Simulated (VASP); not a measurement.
**Cu: single point with PBEsol**

The system is Cu.

```
Cu
1.0
     0.00000    1.55645    2.33467
     1.55645    0.00000    2.33467
     1.55645    1.55645    0.00000
Cu
1
Direct
  0.00000 0.00000 0.00000
```

This cell differs from its parent crystal: ratio of the length along z to the lengths across it x 1.5, volume and fractional coordinates fixed.

* Program: VASP 6.6.1
* Task: single point
* Functional: PBEsol
* Potentials or basis: VASP PAW PBE potentials, release 64 (Cu)
* Cutoff: 520 eV
* k mesh: 32 × 32 × 32
* Occupations: gaussian, width 0.15 eV
* Spin: no spin polarisation

| Quantity | Value |
| --- | --- |
| Pressure | 20.1 GPa |
| Band gap on the k mesh | zero (an odd number of electrons rules out a gap without spin polarisation) |

Stress tensor (GPa, compression positive):
```
 42.54   0.00   0.00
  0.00  42.54   0.00
  0.00   0.00 -24.70
```

Levels at points of the mesh, in eV from the Fermi level:
```tsv
k point	band 3	band 4	band 5	band 6	band 7	band 8	band 9	band 10
(0.00, 0.00, 0.00)	-3.78	-2.15	-2.15	-1.37	17.32	22.36	25.91	27.94
(0.50, 0.00, 0.00)	-2.47	-1.69	-1.67	-0.63	4.85	13.02	18.89	28.68
(0.50, 0.50, 0.00)	-2.57	-1.58	-1.58	-1.31	1.55	20.93	20.93	24.61
(0.50, 0.00, 0.50)	-2.57	-1.89	-0.57	5.07	11.37	11.38	12.86	16.98
```

Wall time 6 min on 1 thread of Intel(R) Xeon(R) Platinum 8259CL CPU @ 2.50GHz (Skylake/Cascade Lake), with other jobs on the host, peak memory 0.41 GiB.

Caveat: the stress differs along the axes, from -25 to 43 GPa; the PAW data sets were made with another functional, which shifts forces and pressure a little.
